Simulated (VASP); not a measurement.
# CuSi16 (a cell with a defect): single point with PBE

System: CuSi16 (a cell with a defect).

```
Si Cu
1.0
     0.00000    5.43000    5.43000
     5.43000    0.00000    5.43000
     5.43000    5.43000    0.00000
Si Cu
16 1
Direct
  0.01077 0.01075 0.00182
  0.11848 0.11842 0.15758
  0.98920 0.98907 0.52924
  0.12862 0.12841 0.62749
  0.00613 0.48635 0.99705
  0.13626 0.62686 0.11582
  0.00534 0.50093 0.48790
  0.13007 0.61518 0.62310
  0.48643 0.00602 0.99720
  0.62700 0.13616 0.11587
  0.50110 0.00510 0.48795
  0.61528 0.12983 0.62320
  0.50759 0.50753 0.97130
  0.62337 0.62317 0.11387
  0.50267 0.50246 0.48642
  0.63279 0.63254 0.60017
  0.85176 0.85162 0.95338
```

```
Program                : VASP 6.6.1
Task                   : single point
Functional             : PBE
Potentials or basis    : VASP PAW PBE potentials, release 64 (Si, Cu)
Cutoff                 : 520 eV
k mesh                 : 2 × 2 × 2
Occupations            : gaussian, width 0.05 eV
Spin                   : no spin polarisation
Dipole correction      : no
Charge                 : 1
Further INCAR settings : LREAL = Auto; ALGO = Normal; EDIFF = 1e-06; NBANDS = 52; NELECT = 74.0
```

| Item | Value |
| --- | --- |
| Largest force | 0.012 eV/Å |

Forces on the atoms (eV/Å):
```
Si   0.003  0.007  0.000
Si  -0.004 -0.003  0.004
Si  -0.003 -0.003  0.001
Si   0.000 -0.002 -0.001
Si  -0.006  0.005 -0.005
Si   0.000  0.007  0.002
Si   0.000  0.001 -0.001
Si   0.001  0.000  0.002
Si   0.001 -0.006 -0.004
Si   0.009 -0.003  0.001
Si   0.000  0.000  0.000
Si   0.002  0.004  0.001
Si   0.000  0.002 -0.004
Si   0.003 -0.001 -0.003
Si  -0.001  0.001 -0.002
Si   0.002  0.001  0.000
Cu  -0.006 -0.008  0.007
```

Levels at points of the mesh, in eV from the Fermi level:
```tsv
k point	band 35	band 36	band 37	band 38	band 39	band 40
(0.00, 0.00, 0.00)	-0.63	-0.19	-0.07	0.07	0.40	0.59
(0.50, 0.00, 0.00)	-0.90	-0.84	-0.74	0.55	1.13	1.26
(0.00, 0.50, 0.00)	-0.90	-0.84	-0.74	0.55	1.13	1.25
(0.00, 0.00, 0.50)	-0.89	-0.65	-0.52	0.52	1.01	1.34
(0.50, 0.50, 0.50)	-0.88	-0.88	-0.80	0.50	1.15	1.24
(0.50, 0.50, 0.00)	-1.50	-1.42	-1.11	0.67	0.99	1.96
(0.00, 0.50, 0.50)	-1.46	-1.43	-1.08	0.66	0.99	1.94
(0.50, 0.00, 0.50)	-1.46	-1.43	-1.08	0.66	0.99	1.95
```

Run time: 8.9 min on 1 thread of Intel(R) Xeon(R) Platinum 8488C (Sapphire Rapids) (shared host), peak memory 0.48 GiB.

Caveat: the k points lie up to 0.50 Å⁻¹ apart; the cell carries a net charge on a neutralising background, which shifts energy and pressure; the cell is charged against a uniform background, so pressure and absolute levels hang on convention.
